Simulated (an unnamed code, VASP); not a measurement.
**KCdCO3F: VASP beside the unnamed code**

```
CELL_PARAMETERS angstrom
5.13302 0.00000 0.00000
-2.56651 4.44533 0.00000
0.00000 0.00000 4.48175
ATOMIC_POSITIONS crystal
K 0.00000 0.00000 0.00000
Cd 0.66667 0.33333 0.50000
C 0.33333 0.66667 0.50000
O 0.18788 0.37576 0.50000
O 0.18788 0.81212 0.50000
O 0.62424 0.81212 0.50000
F 0.66667 0.33333 0.00000
```

Alike in both runs: functional PBE; k mesh 6 × 6 × 4; occupations gaussian, width 0.1 eV; no spin polarisation.

The unnamed code relaxed the structure, and its values are those at the end. VASP's run is a single point on that final structure, the one shown.

|  | VASP | unnamed code |
| --- | --- | --- |
| version | VASP 6.6.1 | unnamed code |
| potentials or method | VASP PAW PBE potentials, release 64 (K_sv, Cd, C, O, F) | scalar-relativistic, plane waves, PAW |
| plane-wave cutoff (eV) | 520 | 420 |
| valence electrons in the cell | 50 | 58 |

|  | VASP | unnamed code | unnamed code less VASP |
| --- | --- | --- | --- |
| gap on the k mesh at the Fermi level (eV) | 1.76 | 1.78 | +0.026 |
| least direct gap on the mesh (eV) | 1.76 | 1.79 | +0.026 |
| pressure (GPa) | 0.8 | 0.1 | -0.74 |
| rms of the force components (eV/Å) | 0.096 | 0.002 | -0.0934 |

With one functional, cell and mesh, what is left measures potentials, basis and numerics. VASP's potentials hold 50 valence electrons a cell and the unnamed code's 58, so a difference there can come from the potentials and not from the codes.

Run times:

- unnamed code: 31 s of wall time on 1 thread of an Intel Xeon Platinum 8375C (Ice Lake), started by `dft run input.yaml --threads 1 --pin off --max-ram 3072MiB --backend cpu --events-out ev --progress --plain --runs-dir out`.

Each run was timed once on a shared host, so it is rough. The unnamed code's time covers its whole relaxation, of 5 steps. The unnamed code was a development build. These times show the scale of the cost.
